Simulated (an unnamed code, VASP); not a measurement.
One calculation of SnO, two programs

```xyz
4
Lattice="3.7986 0.0000 0.0000 0.0000 3.7986 0.0000 0.0000 0.0000 4.8408" Properties=species:S:1:pos:R:3 pbc="T T T"
Sn    1.8993    0.0000    1.1468
Sn    0.0000    1.8993    3.6940
O     0.0000    0.0000    0.0000
O     1.8993    1.8993    0.0000
```

Alike in both runs: task relaxation of cell and atoms; functional r2SCAN; k mesh 10 × 10 × 8; occupations gaussian, width 0.01 eV; no spin polarisation.

|  | VASP | unnamed code |
| --- | --- | --- |
| version | VASP 6.6.1 | unnamed code |
| potentials or method | VASP PAW PBE potentials, release 64 (Sn_d, O) | scalar-relativistic, plane waves, PAW |
| plane-wave cutoff (eV) | 600 | 500 |
| valence electrons in the cell | 40 | 40 |

```tsv
	VASP	unnamed code	unnamed code less VASP
gap on the k mesh at the Fermi level, each at its own relaxed structure (eV)	0.29	0.36	+0.066
relaxed volume (Å³/atom)	17.81	17.88	+0.077
relaxed length of the cell vector where the two differ most in proportion (Å)	4.901	4.931	+0.0298
```

VASP's potentials were made for PBE, not for r2SCAN.

Run times:

|  | VASP | unnamed code |
| --- | --- | --- |
| wall time | not given | 76 s |
| run on | 4 cores (one MPI rank each) | 2 threads |
| processor | virtual AMD Turin | Arm Neoverse V1 |
| launch command | `mpirun -np 4 vasp_std > vasp.out` | `dft run input.yaml --threads 2 --pin off --max-ram 5120MiB --backend cpu --events-out ev --progress --plain --runs-dir out` |

Each time is that of a single run on a shared host, so it is rough. The unnamed code's time covers its whole relaxation, of 6 steps. The unnamed code was a development build. These times show the scale of the cost.
